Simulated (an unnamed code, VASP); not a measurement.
## One calculation of N, two programs

Contents of INCAR:

```
SYSTEM = N
PREC = Accurate
ENCUT = 600
EDIFF = 1E-7
ISMEAR = 0
SIGMA = 0.02
LREAL = .FALSE.
LASPH = .TRUE.
NELM = 150
ALGO = Normal
ISIF = 3
LWAVE = .FALSE.
LCHARG = .FALSE.
ISPIN = 2
MAGMOM = 3.2 3.2 3.2 3.2
LORBIT = 11
GGA = CA
IBRION = 2
NSW = 100
EDIFFG = -0.005
```

KPOINTS

```
Automatic mesh
0
G
  4 4 4
  0 0 0
```

Contents of POSCAR:

```
N
1.0
    5.6490000000      0.0000000000      0.0000000000
    0.0000000000      5.6490000000      0.0000000000
    0.0000000000      0.0000000000      5.6490000000
N
4
Direct
    0.0300000000      0.0300000000      0.0300000000
    0.4700000000      0.9700000000      0.5300000000
    0.5300000000      0.4700000000      0.9700000000
    0.9700000000      0.5300000000      0.4700000000
```

Input for the unnamed code:

```yaml
crystal:
  lattice:
    - [5.649, 0.0, 0.0]
    - [0.0, 5.649, 0.0]
    - [0.0, 0.0, 5.649]
  atoms:
    - { symbol: "N", position: [0.03, 0.03, 0.03], spin: 3.2 }
    - { symbol: "N", position: [0.47, 0.97, 0.53], spin: 3.2 }
    - { symbol: "N", position: [0.53, 0.47, 0.97], spin: 3.2 }
    - { symbol: "N", position: [0.97, 0.53, 0.47], spin: 3.2 }
basis:
  ecutwfc: 420
kpoints:
  mp_grid: { grid: [4, 4, 4] }
hamiltonian:
  xc: lda
scf:
  occupations: { method: gaussian, width: 0.02 }
output:
  forces: true
  stress: true
  eigenvalues: true
  populations: true
  write_density: true
  write_potential: true
  elf: true
  volumetric_format: npy
magnetization:
  spin_polarized: true
relax:
  adjacent_minimum: "off"
  f_tol: 0.005
  max_steps: 80
  cell: { stress_tol: 0.05 }
```

Alike in both runs: task relaxation of cell and atoms; functional LDA; k mesh 4 × 4 × 4; occupations gaussian, width 0.02 eV; collinear spin.

|  | VASP | unnamed code |
| --- | --- | --- |
| version | VASP 6.6.1 | unnamed code |
| potentials or method | VASP PAW LDA potentials, release 64 (N), cutoff 600 eV | scalar-relativistic, plane waves, PAW |
| valence electrons in the cell | 20 | 20 |

VASP gave:

```
gap on the k mesh at the Fermi level, each at its own relaxed structure (eV) : 1.54
net moment per atom (μB)                                                     : 3.00
size of the moment on the site where the two differ most (μB)                : 1.92
relaxed volume (Å³/atom)                                                     : 27.82
relaxed cell length with the largest relative difference (Å)                 : 4.810
```

Q: Which values does the unnamed code return?

A: gap on the k mesh at the Fermi level, each at its own relaxed structure (eV): 1.72; net moment per atom (μB): 3.00; size of the moment on the site where the two differ most (μB): 2.87; relaxed volume (Å³/atom): 28.18; relaxed cell length with the largest relative difference (Å): 4.831.

LDA's correlation is that of Perdew and Zunger in VASP and of Perdew and Wang (1992) in the unnamed code. Site moments also hang on the region over which each program counts them.

Noted on VASP's run: the volume moved by over 15 %.

How long it took:

- unnamed code: 92 s of wall time on 1 thread of an Arm Neoverse V1, started by `dft run input.yaml --threads 1 --pin off --max-ram 2560MiB --backend cpu --events-out ev --progress --plain --runs-dir out`.

Each run was timed once on a shared host, so it is rough. The unnamed code's time covers its whole relaxation, of 17 steps. The unnamed code was a development build.
